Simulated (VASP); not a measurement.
# NbP in VASP: further runs, part 2 of 2

VASP 6.6.1. The steps go on from the part before.

## (3) Single point, PBE, non-collinear spin, zero start, spin-orbit coupling

Input file INCAR:

```
SYSTEM = NbP
  PREC = Accurate
  ENCUT = 520
  EDIFF = 1E-6
  ISMEAR = -1
  SIGMA = 0.05
  LREAL = .False.
  LASPH = .True.
  NELM = 150
  ALGO = Normal
  ISIF = 2
  LWAVE = .False.
  LCHARG = .False.
  MAGMOM = 0 0 0 0 0 0 0 0 0 0 0 0
  LORBIT = 11
  LSORBIT = .True.
  GGA_COMPAT = .False.
  LORBMOM = .True.
  LMAXMIX = 4
  GGA = PE
  NBANDS = 50
```

Input file KPOINTS:

```
Automatic mesh
0
Gamma
  8 8 8
  0 0 0
```

Input file POSCAR:

```
NbP
1.0
   -1.6749232544      1.6749232544      5.7401081759
    1.6749232544     -1.6749232544      5.7401081759
    1.6749232544      1.6749232544     -5.7401081759
Nb P
2 2
Direct
    0.2498808000      0.7498808000      0.5000000000
    0.4998808000      0.4998808000      0.0000000000
    0.8327477700      0.3327477700      0.5000000000
    0.0827477700      0.0827477700      0.0000000000
```

Potentials or basis: VASP PAW PBE potentials, release 64 (Nb_sv, P).

On the command line:

```bash
cat potpaw_PBE.64/Nb_sv/POTCAR potpaw_PBE.64/P/POTCAR > POTCAR
mpirun -np 1 vasp_ncl > vasp.out
```

OUTCAR:

```text
SYSTEM = NbP
   PREC = Accurate
   ENCUT = 520
   EDIFF = 1E-6
   ISMEAR = -1
   LREAL = .False.
   LASPH = .True.
   NELM = 150
   ISIF = 2
   LORBIT = 11
   LSORBIT = .True.
   GGA = PE

 ion  position               nearest neighbor table
   1  0.250  0.750  0.500-   4 2.55   4 2.55   3 2.55   3 2.55   3 2.55   3 2.55
   2  0.500  0.500  0.000-   3 2.55   3 2.55   4 2.55   4 2.55   4 2.55   4 2.55
   3  0.833  0.333  0.500-   2 2.55   2 2.55   1 2.55   1 2.55   1 2.55   1 2.55
   4  0.083  0.083  0.000-   1 2.55   1 2.55   2 2.55   2 2.55   2 2.55   2 2.55

  LATTYP: Found a body centered tetragonal cell.
 ALAT       =     3.3498465088
 C/A-ratio  =     3.4270872775

  Lattice vectors:

 A1 = (  -1.6749232544,   1.6749232544,   5.7401081759)
 A2 = (   1.6749232544,  -1.6749232544,   5.7401081759)
 A3 = (   1.6749232544,   1.6749232544,  -5.7401081759)

Analysis of symmetry for initial positions (statically):
=====================================================================
 Subroutine PRICEL returns:
 Original cell was already a primitive cell.

 Routine SETGRP: Setting up the symmetry group for a
 body centered tetragonal supercell.

 Subroutine GETGRP returns: Found  8 space group operations
 (whereof  4 operations were pure point group operations)
 out of a pool of 16 trial point group operations.

The static configuration has the point symmetry C_2v.
 The point group associated with its full space group is C_4v.

Analysis of symmetry for dynamics (positions and initial velocities):
=====================================================================
 Subroutine PRICEL returns:
 Original cell was already a primitive cell.

 Routine SETGRP: Setting up the symmetry group for a
 body centered tetragonal supercell.

 Subroutine GETGRP returns: Found  8 space group operations
 (whereof  4 operations were pure point group operations)
 out of a pool of 16 trial point group operations.

The dynamic configuration has the point symmetry C_2v.
 The point group associated with its full space group is C_4v.

[... 1452 lines left out ...]
  1         0.000   0.000   0.000
  2         0.000  -0.000  -0.000
  3         0.000   0.000   0.000
  4         0.000   0.000   0.000
 ----------------------------------------
            0.000  -0.000  -0.000

 orbital moment (z)

 # of ion     p       d       tot
 ----------------------------------------
  1         0.000   0.000   0.000
  2         0.000   0.000   0.000
  3         0.000   0.000   0.000
  4         0.000   0.000   0.000
 ----------------------------------------
            0.000   0.000   0.000

 Spin-Orbit-Coupling matrix elements

 Ion:    1  E_soc:     -0.1722739
 l=   1
     0.0000000    -0.0265419    -0.0263841
    -0.0265419     0.0000000    -0.0264790
    -0.0263841    -0.0264790     0.0000000
 l=   2
     0.0000000    -0.0004528     0.0000000    -0.0003951    -0.0016490
    -0.0004528     0.0000000    -0.0014857    -0.0004553    -0.0005071
     0.0000000    -0.0014857     0.0000000    -0.0013925     0.0000000
    -0.0003951    -0.0004553    -0.0013925     0.0000000    -0.0003945
    -0.0016490    -0.0005071     0.0000000    -0.0003945     0.0000000
 l=   3
     0.0000000     0.0000000     0.0000000     0.0000000     0.0000000     0.0000000     0.0000000
     0.0000000     0.0000000     0.0000000     0.0000000     0.0000000     0.0000000     0.0000000
     0.0000000     0.0000000     0.0000000     0.0000000     0.0000000     0.0000000     0.0000000
     0.0000000     0.0000000     0.0000000     0.0000000     0.0000000     0.0000000     0.0000000
[... 49 lines left out ...]
 l=   2
     0.0000000     0.0000000     0.0000000     0.0000000     0.0000000
     0.0000000     0.0000000     0.0000000     0.0000000     0.0000000
     0.0000000     0.0000000     0.0000000     0.0000000     0.0000000
     0.0000000     0.0000000     0.0000000     0.0000000     0.0000000
     0.0000000     0.0000000     0.0000000     0.0000000     0.0000000
 l=   3
     0.0000000     0.0000000     0.0000000     0.0000000     0.0000000     0.0000000     0.0000000
     0.0000000     0.0000000     0.0000000     0.0000000     0.0000000     0.0000000     0.0000000
     0.0000000     0.0000000     0.0000000     0.0000000     0.0000000     0.0000000     0.0000000
     0.0000000     0.0000000     0.0000000     0.0000000     0.0000000     0.0000000     0.0000000
     0.0000000     0.0000000     0.0000000     0.0000000     0.0000000     0.0000000     0.0000000
     0.0000000     0.0000000     0.0000000     0.0000000     0.0000000     0.0000000     0.0000000
     0.0000000     0.0000000     0.0000000     0.0000000     0.0000000     0.0000000     0.0000000

 total charge

# of ion       s       p       d       tot
------------------------------------------
    1        2.155   6.029   2.454  10.638
    2        2.155   6.029   2.454  10.638
    3        1.020   1.530   0.000   2.550
    4        1.020   1.530   0.000   2.550
--------------------------------------------------
tot          6.351  15.116   4.908  26.376

 magnetization (x)

# of ion       s       p       d       tot
------------------------------------------
    1        0.000   0.000   0.000   0.000
    2        0.000  -0.000  -0.000  -0.000
    3        0.000   0.000   0.000   0.000
    4        0.000  -0.000   0.000  -0.000
--------------------------------------------------
tot          0.000  -0.000  -0.000  -0.000

 magnetization (y)

# of ion       s       p       d       tot
------------------------------------------
    1       -0.000   0.000   0.000   0.000
    2       -0.000   0.000   0.000  -0.000
    3        0.000   0.000   0.000   0.000
    4        0.000   0.000   0.000   0.000
--------------------------------------------------
tot         -0.000   0.000   0.000   0.000

 magnetization (z)

# of ion       s       p       d       tot
------------------------------------------
    1        0.000   0.000   0.000   0.000
    2        0.000  -0.000   0.000  -0.000
    3       -0.000   0.000   0.000   0.000
    4        0.000  -0.000   0.000  -0.000
--------------------------------------------------
tot          0.000   0.000   0.000   0.000
```

OSZICAR:

```text
N       E                     dE             d eps       ncg     rms          rms(c)
DAV:   1     0.383670215737E+03    0.38367E+03   -0.18620E+04 10000   0.144E+03
DAV:   2    -0.386241161658E+01   -0.38753E+03   -0.37536E+03 12158   0.553E+02
DAV:   3    -0.355414551494E+02   -0.31679E+02   -0.31106E+02 16648   0.120E+02
DAV:   4    -0.377720896474E+02   -0.22306E+01   -0.22180E+01 17112   0.272E+01
DAV:   5    -0.378664418208E+02   -0.94352E-01   -0.94218E-01 16552   0.604E+00    0.128E+01
DAV:   6    -0.354554781550E+02    0.24110E+01   -0.91217E+00 14816   0.208E+01    0.473E+00
DAV:   7    -0.354802769743E+02   -0.24799E-01   -0.75593E-01 15552   0.468E+00    0.305E+00
DAV:   8    -0.354799299025E+02    0.34707E-03   -0.84739E-02 14856   0.189E+00    0.634E-01
DAV:   9    -0.354804654956E+02   -0.53559E-03   -0.10068E-02 16976   0.765E-01    0.431E-01
DAV:  10    -0.354806843797E+02   -0.21888E-03   -0.58331E-04 15240   0.200E-01    0.215E-01
DAV:  11    -0.354808812546E+02   -0.19687E-03   -0.95699E-04 12400   0.288E-01    0.488E-02
DAV:  12    -0.354808609984E+02    0.20256E-04   -0.74806E-05 14592   0.956E-02    0.227E-02
DAV:  13    -0.354808608326E+02    0.16577E-06   -0.41785E-06 14240   0.159E-02
   1 F= -.35480861E+02 E0= -.35477199E+02  d E =-.732357E-02  mag=     0.0000    -0.0000    -0.0000
```

stdout:

```text
POSCAR found type information on POSCAR NbP
 POSCAR found :  2 types and       4 ions
 scaLAPACK will be used
 LDA part: xc-table for (Slater+PW92), standard interpolation
 POSCAR, INCAR and KPOINTS ok, starting setup
 FFT: planning ... GRIDC
 FFT: planning ... GRID_SOFT
 FFT: planning ... GRID
 WAVECAR not read
 entering main loop
```

It took 72 min on 1 thread of Intel Xeon 8259CL, shared host; peak memory 1 GiB.

What came out:

```
Free energy                                           : -35.4809 eV
Pressure                                              : -1.4 GPa
Largest force                                         : 0.017 eV/Å
Net moment                                            : 0.00 μB per cell
Valence electrons inside the program's atomic spheres : Nb 10.64; P 2.55
```

Forces on the atoms (eV/Å):
```
Nb   0.000  0.000  0.017
Nb   0.000  0.000  0.017
P    0.000  0.000 -0.017
P    0.000  0.000 -0.017
```

Moments on the atoms (μB; x, y, z):
```
Nb  0.00 0.00 0.00
Nb  0.00 0.00 0.00
P   0.00 0.00 0.00
P   0.00 0.00 0.00
```

## (4) Single point, PBEsol+U

This run uses another cell than the first one, of 15.66 Å³/atom.

Input file INCAR:

```
SYSTEM = NbP
PREC     = Accurate       ! precision mode
ENCUT    = 520            ! plane-wave cutoff, eV
EDIFF    = 1E-7           ! SCF threshold, eV
ISMEAR   = -1             ! smearing method
SIGMA    = 0.05           ! smearing width, eV
LREAL    = .False.        ! projectors in reciprocal space
LASPH    = .True.         ! aspherical terms in the spheres
NELM     = 150            ! most SCF steps
ALGO     = Normal         ! electronic algorithm
ISIF     = 2              ! what is computed and relaxed
LWAVE    = .False.        ! write WAVECAR
LCHARG   = .True.         ! write CHGCAR
LMAXMIX  = 4              ! l up to which the mixer works
LDAU     = .True.         ! DFT+U
LDAUTYPE = 2            
LDAUL    = 2 -1           ! shell
LDAUU    = 3 0            ! U, eV
LDAUJ    = 0 0          
LDAUPRINT= 1            
GGA      = PS             ! functional
LELF     = .True.         ! ELF
LVHAR    = .True.       
NBANDS   = 26             ! bands
```

Input file KPOINTS:

```
Automatic mesh
0
Gamma
  11 11 11
  0 0 0
```

Input file POSCAR:

```
NbP
1.0
   -1.6623226630      1.6623226630      5.6659786387
    1.6623226630     -1.6623226630      5.6659786387
    1.6623226630      1.6623226630     -5.6659786387
Nb P
2 2
Direct
    0.2501006490      0.7501006490      0.5000000000
    0.5001006490      0.5001006490      0.0000000000
    0.8325279210      0.3325279210      0.5000000000
    0.0825279210      0.0825279210      0.0000000000
```

On the command line:

```bash
cat potpaw_PBE.64/Nb_sv/POTCAR potpaw_PBE.64/P/POTCAR > POTCAR
mpirun -np 1 vasp_std > vasp.out
```

Wall time 9.6 min (1 thread of AMD EPYC 7R13 (Zen 3), shared host); peak memory 0.39 GiB.

The run converged. Its results:

| Property | Result |
| --- | --- |
| Free energy | -32.3697 eV |
| Pressure | 3.4 GPa |
| Largest force | 0.005 eV/Å |
| Band gap on the k mesh | 0.02 eV (least direct gap 0.04 eV) |

Forces in eV/Å, atoms in the order of the input:
```
Nb   0.000  0.000 -0.005
Nb   0.000  0.000 -0.005
P    0.000  0.000  0.005
P    0.000  0.000  0.005
```

Stress tensor (GPa, compression positive):
```
3.57 0.00 0.00
0.00 3.57 0.00
0.00 0.00 2.98
```

Levels at points of the mesh, in eV from the valence-band top:
```tsv
k point	band 16	band 17	band 18	band 19	band 20	band 21
(0.00, 0.00, 0.00)	-1.77	-1.45	-1.45	0.90	1.74	2.72
```

Eigenvalues of the final occupation matrices:
```csv
site,spin,trace,eigenvalues
site 1 d,1,1.14,0.21 0.23 0.23 0.23 0.24
site 1 d,2,1.14,0.21 0.23 0.23 0.23 0.24
site 2 d,1,1.14,0.21 0.23 0.23 0.23 0.24
site 2 d,2,1.14,0.21 0.23 0.23 0.23 0.24
```

Caveat: the cell stands under pressure; the PAW data sets were made with another functional, which shifts forces and pressure a little; the U is typed as a test and isn't derived for this compound.

## (5) The runs side by side

```csv
level,spin,U,cell,k mesh,gap on the mesh (eV),pressure (GPa),largest force (eV/Å)
PBEsol,off,-,"a = 6.210 Å, angles 148.7, 148.7, 44.8°, 4 atoms, atomic positions A",11 × 11 × 11,0.01,-6.0,1.24
PBE,"non-collinear, zero start, SOC",-,"a = 6.210 Å, angles 148.7, 148.7, 44.8°, 4 atoms, atomic positions B",8 × 8 × 8,-,-1.4,0.02
PBEsol+U,off,Nb d U = 3.0 eV,"a = 6.134 Å, angles 148.6, 148.6, 45.1°, 4 atoms, atomic positions C",11 × 11 × 11,0.02,3.4,-
```

Alike in all rows: task single point; potentials or basis VASP PAW PBE potentials, release 64 (Nb_sv, P); cutoff (eV) 520; smearing fermi-dirac 0.05 eV.

Caveats: the PAW data sets were made with another functional, which shifts forces and pressure a little (at least some runs); the cell stands under tension (at least some runs); the smearing spreads over this small gap (at least some runs); the cell stands under pressure (at least some runs); the U is typed as a test and isn't derived for this compound (at least some runs).

Total energies depend on the potentials used, so only differences within one code and one set of settings carry meaning.
